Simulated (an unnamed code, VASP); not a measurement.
**One calculation of CoBr, two programs**

The input INCAR:

```
  ALGO = Normal
  EDIFF = 1E-6
  EDIFFG = -0.05
  ENCUT = 600
  GGA = RP
  IBRION = 2
  ISIF = 3
  ISMEAR = -1
  ISPIN = 2
  LASPH = T
  LCHARG = F
  LMAXMIX = 4
  LORBIT = 11
  LREAL = F
  LWAVE = F
  MAGMOM = 2.5 0
  NELM = 150
  NSW = 80
  PREC = Accurate
  SIGMA = 0.1
```

File KPOINTS:

```
k-points
0
Gamma
  9 9 6
```

File POSCAR:

```
CoBr
1.0
    3.4979561100      0.0000000000      0.0000000000
   -1.7489780500      3.0293188500      0.0000000000
    0.0000000000      0.0000000000      4.5020260000
Co Br
1 1
Direct
    0.0000000000      0.0000000000      0.0000000000
    0.0000000000      0.0000000000      0.5000000000
```

Input for the unnamed code:

```yaml
crystal:
  lattice:
    - [3.49795611, 0.0, 0.0]
    - [-1.74897805, 3.02931885, 0.0]
    - [0.0, 0.0, 4.502026]
  atoms:
    - { symbol: Co, position: [0.0, 0.0, 0.0], spin: 2.5 }
    - { symbol: Br, position: [0.0, 0.0, 0.5], spin: 0.0 }
kpoints:
  mp_grid:
    grid: [9, 9, 6]
hamiltonian:
  xc: rpbe
  dispersion: none
magnetization:
  spin_polarized: true
scf:
  occupations:
    method: fermi_dirac
relax:
  f_tol: 0.05
  cell: {}
```

Alike in both runs: task relaxation of cell and atoms; functional RPBE; k mesh 9 × 9 × 6; collinear spin.

|  | VASP | unnamed code |
| --- | --- | --- |
| version | VASP 6.6.1 | unnamed code |
| potentials or method | VASP PAW PBE potentials, release 64 (Co, Br) | plane waves, PAW |
| plane-wave cutoff (eV) | 600 | 420 |
| occupations | fermi-dirac, width 0.1 eV | fermi-dirac |
| valence electrons in the cell | 16 | 24 |

```tsv
	VASP	unnamed code	unnamed code less VASP
net moment per atom (μB)	1.02	1.02	0.000
size of the moment on the site where the two differ most (μB)	1.96	1.91	-0.047
relaxed volume (Å³/atom)	28.67	28.94	+0.270
relaxed length of the cell vector where the two differ most in proportion (Å)	3.816	3.835	+0.0196
```

VASP's potentials were made for PBE, not for RPBE. Site moments also hang on the region over which each program counts them. VASP's potentials hold 16 valence electrons a cell and the unnamed code's 24, so a difference there can come from the potentials and not from the codes.

Noted on VASP's run: the volume moved by over 15 %.

Cost of the runs:

|  | unnamed code | VASP |
| --- | --- | --- |
| wall time | 48 s | not given |
| run on | 1 thread | 1 core |
| processor | Arm Neoverse V2 | Intel Xeon 8259CL |
| launch command | not recorded | `mpirun -np 1 vasp_std > vasp.out` |

Each time is that of a single run on a host shared with other jobs, which can slow it. The unnamed code's time covers its whole relaxation, of 10 steps. The unnamed code was a development build.
